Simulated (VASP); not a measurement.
# TePdO: single point with PBE

The system is TePdO, a slab with vacuum.

```
CELL_PARAMETERS angstrom
3.61651 0.00000 0.00000
-1.80825 3.13199 0.00000
0.00000 0.00000 29.60273
ATOMIC_POSITIONS crystal
Pd 0.00000 0.00000 0.31097
O 0.33333 0.66667 0.33957
Te 0.66667 0.33333 0.26154
```

```
Program                : VASP 6.6.1
Task                   : single point
Functional             : PBE
Potentials or basis    : VASP PAW PBE potentials, release 64 (Pd, O, Te)
Cutoff                 : 520 eV
k mesh                 : 12 × 12 × 1
Occupations            : fermi-dirac, width 0.02 eV
Spin                   : no spin polarisation
Dipole correction      : yes
Further INCAR settings : ALGO = Normal; EDIFF = 1e-06; NBANDS = 18
```

```json
{
  "Largest force": "0.028 eV/Å",
  "Band gap on the k mesh": "zero (bands 11 and 12 overlap by 0.09 eV)"
}
```

Forces in eV/Å, atoms in the order of the input:
```
Pd   0.000  0.000 -0.013
O    0.000  0.000 -0.015
Te   0.000  0.000  0.028
```

Levels at points of the mesh, in eV from the Fermi level:
```
           k point  band 9  band 10  band 11  band 12  band 13  band 14
(0.00, 0.00, 0.00)   -0.36    -0.23    -0.23     2.63     2.63     3.64
(0.50, 0.00, 0.00)   -2.01    -1.69    -0.69     1.23     1.93     4.65
```

Wall time 5 min on 1 thread of Oxide Virtual Turin-like Processor (shared host), peak memory 0.45 GiB.

Caveat: spin-orbit coupling is left out, which moves the levels of the heavy elements.
